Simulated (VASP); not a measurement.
# PtS2 (P-3m1) in VASP: single point with PBE-based screened hybrid with 20 % exact exchange

Aim: the single point of PtS2 with PBE-based screened hybrid with 20 % exact exchange.

Program: VASP 6.6.1. These are calculated values, not measurements. Logs are shortened: lines on timing, memory, paths and dates and some standing lists are left out, and cuts for length are marked.

## (1) The cell of the first run

Symmetry: P-3m1, No. 164, trigonal system. Conventional cell: a = 3.553 Å, b = 3.553 Å, c = 5.123 Å, α = 90.00°, β = 90.00°, γ = 120.00°. Within 3.2 Å of Pt (site symmetry -3m) lie 6 S at 2.39 Å. S (site symmetry 3m) has 3 Pt at 2.39 Å and 3 S at 3.20 Å within 3.2 Å.

## (2) Single point, PBE-based screened hybrid with 20 % exact exchange

The input, POSCAR:

```
PtS2
1.0
    3.5526415803      0.0000000000      0.0000000000
   -1.7763207902      3.0766778591      0.0000000000
    0.0000000000      0.0000000000      5.1227110450
Pt S
1 2
Direct
    0.0000000000      0.0000000000      0.0000000000
    0.3333333333      0.6666666667      0.2392599773
    0.6666666667      0.3333333333      0.7607400227
```

The input, INCAR.step1:

```
  PREC = Accurate
  ENCUT = 400
  EDIFF = 1E-5
  ISMEAR = 0
  SIGMA = 0.01
  LREAL = F
  LASPH = T
  NELM = 120
  ALGO = Normal
  ISIF = 2
  LWAVE = T
  LCHARG = F
  NBANDS = 18
  GGA = PE
  GGA_COMPAT = F
```

The input, INCAR.step2:

```
  PREC = Accurate
  ENCUT = 400
  EDIFF = 1E-6
  ISMEAR = 0
  SIGMA = 0.01
  LREAL = F
  LASPH = T
  NELM = 120
  ALGO = Normal
  ISIF = 2
  LWAVE = F
  LCHARG = F
  GGA = PE
  LHFCALC = T
  AEXX = 0.2
  HFSCREEN = 0.1
  PRECFOCK = Normal
  NBANDS = 18
  ISTART = 1
  GGA_COMPAT = F
```

The input, KPOINTS:

```
Automatic mesh
0
Gamma
  6 6 2
```

Potentials or basis: VASP PAW PBE potentials, release 64 (Pt, S).

Started as:

```console
$ cat potpaw_PBE.64/Pt/POTCAR potpaw_PBE.64/S/POTCAR > POTCAR
$ cp INCAR.step1 INCAR
$ mpirun -np 1 vasp_std > vasp.out
$ cp INCAR.step2 INCAR
$ mpirun -np 1 vasp_std > vasp.out
```

OUTCAR:

```text
PREC = Accurate
   ENCUT = 400
   EDIFF = 1E-6
   ISMEAR = 0
   LREAL = F
   LASPH = T
   NELM = 120
   ISIF = 2
   GGA = PE
   LHFCALC = T
   AEXX = 0.2
   HFSCREEN = 0.1
   PRECFOCK = Normal
   ISTART = 1

 ion  position               nearest neighbor table
   1  0.000  0.000  0.000-   2 2.39   3 2.39   3 2.39   2 2.39   3 2.39   2 2.39
   2  0.333  0.667  0.239-   1 2.39   1 2.39   1 2.39
   3  0.667  0.333  0.761-   1 2.39   1 2.39   1 2.39

  LATTYP: Found a hexagonal cell.
 ALAT       =     3.5526415803
 C/A-ratio  =     1.4419442348

  Lattice vectors:

 A1 = (   3.5526415803,   0.0000000000,   0.0000000000)
 A2 = (  -1.7763207902,   3.0766778591,   0.0000000000)
 A3 = (   0.0000000000,   0.0000000000,   5.1227110450)

Analysis of symmetry for initial positions (statically):
=====================================================================
 Subroutine PRICEL returns:
 Original cell was already a primitive cell.

 Routine SETGRP: Setting up the symmetry group for a
 hexagonal supercell.

 Subroutine GETGRP returns: Found 12 space group operations
 (whereof 12 operations were pure point group operations)
 out of a pool of 24 trial point group operations.

The static configuration has the point symmetry D_3d.

Analysis of symmetry for dynamics (positions and initial velocities):
=====================================================================
 Subroutine PRICEL returns:
 Original cell was already a primitive cell.

 Routine SETGRP: Setting up the symmetry group for a
 hexagonal supercell.

 Subroutine GETGRP returns: Found 12 space group operations
 (whereof 12 operations were pure point group operations)
 out of a pool of 24 trial point group operations.

The dynamic configuration has the point symmetry D_3d.

 Subroutine INISYM returns: Found 12 space group operations
 (whereof 12 operations are pure point group operations),
 and found     1 'primitive' translations

----------------------------------------------------------------------------------------

                                     Primitive cell

  volume of cell :      55.9929

  direct lattice vectors                    reciprocal lattice vectors
     3.552641580  0.000000000  0.000000000     0.281480689  0.162512952  0.000000000
    -1.776320790  3.076677859  0.000000000     0.000000000  0.325025903  0.000000000
     0.000000000  0.000000000  5.122711045     0.000000000  0.000000000  0.195209137

  length of vectors
     3.552641580  3.552641580  5.122711045     0.325025903  0.325025903  0.195209137

  position of ions in fractional coordinates (direct lattice)
     0.000000000  0.000000000  0.000000000
     0.333333333  0.666666667  0.239259977
     0.666666667  0.333333333  0.760740023

  ion indices of the primitive-cell ions
   primitive index   ion index
                 1           1
                 2           2
                 3           3

----------------------------------------------------------------------------------------

 KPOINTS: Automatic mesh

Automatic generation of k-mesh.
 Grid dimensions read from file:
 generate k-points for:    6    6    2

 Generating k-lattice:

  Cartesian coordinates                     Fractional coordinates (reciprocal lattice)
     0.046913448  0.027085492  0.000000000     0.166666667  0.000000000  0.000000000
     0.000000000  0.054170984  0.000000000     0.000000000  0.166666667  0.000000000
     0.000000000  0.000000000  0.097604568     0.000000000  0.000000000  0.500000000

  Length of vectors
     0.054170984  0.054170984  0.097604568

  Shift w.r.t. Gamma in fractional coordinates (k-lattice)
     0.000000000  0.000000000  0.000000000

 Subroutine IBZKPT returns following result:
 ===========================================

 Found     14 irreducible k-points:

 Following reciprocal coordinates:
            Coordinates               Weight
  0.000000  0.000000  0.000000      1.000000
  0.166667 -0.000000  0.000000      6.000000
  0.333333 -0.000000  0.000000      6.000000
  0.500000  0.000000  0.000000      3.000000
  0.166667  0.166667  0.000000      6.000000
  0.333333  0.166667  0.000000     12.000000
  0.333333  0.333333  0.000000      2.000000
  0.000000  0.000000  0.500000      1.000000
  0.166667 -0.000000  0.500000      6.000000
  0.333333 -0.000000  0.500000      6.000000
  0.500000  0.000000  0.500000      3.000000
  0.166667  0.166667  0.500000      6.000000
  0.333333  0.166667  0.500000     12.000000
  0.333333  0.333333  0.500000      2.000000
   k-points           NKPTS =     14   k-points in BZ     NKDIM =     72   number of bands    NBANDS=     18
   number of dos      NEDOS =    301   number of ions     NIONS =      3
   total plane-waves  NPLWV =  20736
   dimension x,y,z NGX =    24 NGY =   24 NGZ =   36
   dimension x,y,z NGXF=    48 NGYF=   48 NGZF=   72
   ions per type =               1   2
   NGX,Y,Z   is equivalent  to a cutoff of  11.23, 11.23, 11.68 a.u.
   NGXF,Y,Z  is equivalent  to a cutoff of  22.46, 22.46, 23.37 a.u.
 SYSTEM =  unknown system
   PREC   = accura    normal or accurate (medium, high low for compatibility)
   ISTART =      1    job   : 0-new  1-cont  2-samecut
   ICHARG =      0    charge: 1-file 2-atom 10-const
   ISPIN  =      1    spin polarized calculation?
   LNONCOLLINEAR =      F non collinear calculations
   LSORBIT =      F    spin-orbit coupling
   LASPH  =      T    aspherical Exc in radial PAW
   ENCUT  =  400.0 eV  29.40 Ry    5.42 a.u.   5.79  5.79  8.35*2*pi/ulx,y,z
   NELM   =    120;   NELMIN=  2; NELMDL=  0     # of ELM steps
   EDIFF  = 0.1E-05   stopping-criterion for ELM
   LREAL  =      F    real-space projection
   EDIFFG = 0.1E-04   stopping-criterion for IOM
   NSW    =      0    number of steps for IOM
   IBRION =     -1    ionic relax: 0-MD 1-quasi-New 2-CG
   NFREE  =      0    steps in history (QN), initial steepest desc. (CG)
   ISIF   =      2    stress and relaxation
   ISYM   =      3    0-nonsym 1-usesym 2-fastsym
   POTIM  = 0.5000    time-step for ionic-motion
   TEBEG  =    0.0;   TEEND  =   0.0 temperature during run
   PSTRESS=    0.0 pullay stress
   NELECT =      22.0000    total number of electrons
   NUPDOWN=      -1.0000    fix difference up-down
   EMIN   =  10.00;   EMAX   =-10.00  energy-range for DOS
   EFERMI =   0.00;   METHOD = LEGACY
   ISMEAR =     0;   SIGMA  =   0.01  broadening in eV -4-tet -1-fermi 0-gaus
   EFERMI_NEDOS =   21; number of points for ismear=-14 and -15
   IALGO  =     38    algorithm
   IMIX   =      1    mixing-type and parameters
     AMIX     =   0.40;   BMIX     =  1.00
     AMIX_MAG =   1.60;   BMIX_MAG =  1.00
  volume/ion in A,a.u.               =      18.66       125.95
  Fermi-wavevector in a.u.,A,eV,Ry     =   1.199052  2.265879 19.561441  1.437725
  Thomas-Fermi vector in A             =   2.334925
   LORBIT       =      0    0 simple, 1 ext, 2 COOP (PROOUT), +10 PAW based schemes
   GGA     = PE    functional components
   LHFCALC =     T    Hartree Fock is set to
   PRECFOCK=normal    Normal, Fast or Accurate (Low or Medium for compatibility)
   ENCUT4O =  -1.0   cutoff for four orbital integrals eV
   NKREDX  =     1    reduce k-point grid by
   NKREDY  =     1    reduce k-point grid by
   NKREDZ  =     1    reduce k-point grid by
   AEXX    =    0.2000 exact exchange contribution
   HFSCREEN=    0.1000 screening length (either q_TF or 0.3 A-1)
   HFSCREENC=   0.1000 screening length for correlation (either q_TF or 0.3 A-1)
   ENCUTFOCK=  -1.0 apply spherical cutoff to Coloumb kernel
   IVDW    =     0    specifies the selected vdW correction
   LEPSILON=     F    determine dielectric tensor
   LRPA    =     F    only Hartree local field effects (RPA)
 non-spin polarized calculation
 Gauss-broadening in eV      SIGMA  =   0.01
  energy-cutoff  :      400.00
  volume of cell :       55.99
 maximum number of plane-waves:      1032
 NGX is ok and might be reduce to    24

 number of electron      21.9999993 magnetization

 Free energy of the ion-electron system (eV)
  ---------------------------------------------------
  ext. energy  EPLUGINS =         0.00000000
  ---------------------------------------------------
  free energy    TOTEN  =       -18.61739425 eV

  energy without entropy =      -18.61739425  energy(sigma->0) =      -18.61739425

 E-fermi :   6.0526     XC(G=0):  -8.9050

 val. band max:        6.0069953371   @ k =   0.0000   0.0000   0.0000
 cond. band min:       7.5158692233   @ k =   0.3333   0.3333   0.0000
 fundamental gap:      1.5088738862
 Fermi energy:         6.0526206826

 k-point     1 :       0.0000    0.0000    0.0000
  band No.  band energies     occupation
      1     -10.5042      2.00000
      2      -7.4707      2.00000
      3      -1.6365      2.00000
      4      -1.1334      2.00000
      5      -1.1334      2.00000
      6       1.5020      2.00000
[... 10 lines left out ...]
     17      15.1325      0.00000
     18      19.6265      0.00000

 k-point     2 :       0.1667   -0.0000    0.0000
  band No.  band energies     occupation
      1     -10.1361      2.00000
      2      -7.6338      2.00000
      3      -1.2632      2.00000
      4      -0.9052      2.00000
      5      -0.8929      2.00000
      6       1.0328      2.00000
[... 10 lines left out ...]
     17      16.1470      0.00000
     18      17.0893      0.00000

 k-point     3 :       0.3333   -0.0000    0.0000
  band No.  band energies     occupation
      1      -9.2200      2.00000
      2      -7.9661      2.00000
      3      -1.1595      2.00000
      4      -0.4906      2.00000
      5      -0.0958      2.00000
      6       0.2086      2.00000
[... 10 lines left out ...]
     17      15.8726      0.00000
     18      16.6744      0.00000

 k-point     4 :       0.5000    0.0000    0.0000
  band No.  band energies     occupation
      1      -8.4874      2.00000
      2      -8.2677      2.00000
      3      -1.9584      2.00000
      4      -0.4108      2.00000
      5       0.1694      2.00000
      6       1.3915      2.00000
[... 165 lines left out ...]
      4      -0.7973      2.00000
      5       0.0098      2.00000
      6       0.7097      2.00000
[... 10 lines left out ...]
     17      16.1014      0.00000
     18      16.4080      0.00000

 k-point    13 :       0.3333    0.1667    0.5000
  band No.  band energies     occupation
      1      -8.5033      2.00000
      2      -8.2027      2.00000
      3      -1.6633      2.00000
      4      -0.8163      2.00000
      5       0.1265      2.00000
      6       0.8812      2.00000
[... 10 lines left out ...]
     17      16.0453      0.00000
     18      17.5318      0.00000

 k-point    14 :       0.3333    0.3333    0.5000
  band No.  band energies     occupation
      1      -8.2224      2.00000
      2      -8.2224      2.00000
      3      -0.9190      2.00000
      4      -0.9190      2.00000
      5      -0.6741      2.00000
      6       1.2311      2.00000
[... 10 lines left out ...]
     17      15.0508      0.00000
     18      17.7653      0.00000

------------------------ aborting loop because EDIFF is reached ----------------------------------------

  FORCE on cell =-STRESS in cart. coord.  units (eV):
  Direction    XX          YY          ZZ          XY          YZ          ZX
  --------------------------------------------------------------------------------------
  -------------------------------------------------------------------------------------
  Total       -0.3865295     -0.3865295      0.0388910      0.0000000      0.0000000      0.0000000
  in kB      -11.0601225    -11.0601225      1.1128247      0.0000000      0.0000000      0.0000000
  external PRESSURE =      -7.0024735 kB  Pullay stress =       0.0000000 kB

 VOLUME and BASIS-vectors are now :
 -----------------------------------------------------------------------------
  energy-cutoff  :      400.00
  volume of cell :       55.99
      direct lattice vectors                 reciprocal lattice vectors
     3.552641580  0.000000000  0.000000000     0.281480689  0.162512952  0.000000000
    -1.776320790  3.076677859  0.000000000     0.000000000  0.325025903  0.000000000
     0.000000000  0.000000000  5.122711045     0.000000000  0.000000000  0.195209137

 POSITION                                       TOTAL-FORCE (eV/Angst)
 -----------------------------------------------------------------------------------
      0.00000      0.00000      0.00000        -0.000000      0.000000      0.000000
     -0.00000      2.05112      1.22566        -0.000000      0.000000     -0.336273
      1.77632      1.02556      3.89705         0.000000     -0.000000      0.336273
 -----------------------------------------------------------------------------------
    total drift:                                0.000001      0.000001     -0.000002

  FREE ENERGIE OF THE ION-ELECTRON SYSTEM (eV)
  ---------------------------------------------------
  free  energy   TOTEN  =       -18.6173942471 eV

  energy  without entropy=      -18.6173942471  energy(sigma->0) =      -18.61739425
```

Wall time 15 min (1 thread of Oxide Virtual Turin-like, shared host); peak memory 0.23 GiB.

What came out:

- Free energy: -18.6174 eV
- Pressure: -0.7 GPa
- Largest force: 0.336 eV/Å
- Band gap on the k mesh: 1.51 eV (least direct gap 2.38 eV)

Forces in eV/Å, atoms in the order of the input:
```
Pt   0.000  0.000  0.000
S    0.000  0.000 -0.336
S    0.000  0.000  0.336
```

Stress tensor (GPa, compression positive):
```
-1.11  0.00  0.00
 0.00 -1.11  0.00
 0.00  0.00  0.11
```

Levels at points of the mesh, in eV from the valence-band top:
```csv
k point,band 9,band 10,band 11,band 12,band 13,band 14
"(0.00, 0.00, 0.00)",-1.15,-1.15,0.00,2.81,2.81,5.57
"(0.50, 0.00, 0.00)",-3.51,-3.43,-2.88,2.30,3.39,6.42
"(0.00, 0.00, 0.50)",-1.51,-1.39,-1.39,3.41,3.41,6.44
"(0.50, 0.00, 0.50)",-3.33,-3.01,-1.62,2.47,3.05,6.09
```

Caveat: the k points lie up to 0.61 Å⁻¹ apart; the PAW data sets were made with another functional, which shifts forces and pressure a little; spin-orbit coupling is left out, which moves the levels of the heavy elements.
